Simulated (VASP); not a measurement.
NaWO3:

```
Na W O
1.0
     3.85000    0.00000    0.00000
     0.00000    3.85000    0.00000
     0.00000    0.00000    3.85000
Na W O
1 1 3
Direct
  0.00000 0.00000 0.00000
  0.50000 0.50000 0.50000
  0.00000 0.50000 0.50000
  0.50000 0.50000 0.00000
  0.50000 0.00000 0.50000
```

Base run:

- Program: VASP 6.6.1
- Functional: LDA
- Potentials or basis: VASP PAW LDA potentials, release 64 (Na_pv, W_sv, O)
- Cutoff: 600 eV
- k mesh: 5 × 5 × 5
- Occupations: gaussian, width 0.05 eV
- Spin: collinear spin
- Starting moments: [0.0, 1.0, 0.0, 0.0, 0.0] μB
- Hubbard terms: W d U = 1.0 eV

Its results: pressure 2.5 GPa; site moments Na -0.00; W +0.14; O +0.01 μB.

Question: The run is repeated on the same cell with these changes: moments at the start from [0.0, 1.0, 0.0, 0.0, 0.0] to [0.0, 0.47, 0.05, 0.05, 0.05]; fixed moment from none to 1.1 μB. What comes out?

Answer: Pressure 4.8 GPa; site moments Na +0.00; W +0.79; O +0.04 μB.

Caveats: the cell stands under pressure (at least some runs); the total moment is fixed, so each spin has its own Fermi level and the state may be an excited one (at least some runs).

Cost: of two timed runs behind this (LDA+U single point; inputs of 5 atoms), the shorter needed 23 s of wall time and the longer 34 s, on one MPI rank of Intel Xeon (Emerald Rapids) or Intel Xeon 8481C. Launch command: `mpirun -np 1 vasp_std > vasp.out`. The hosts were shared, so the times are rough.
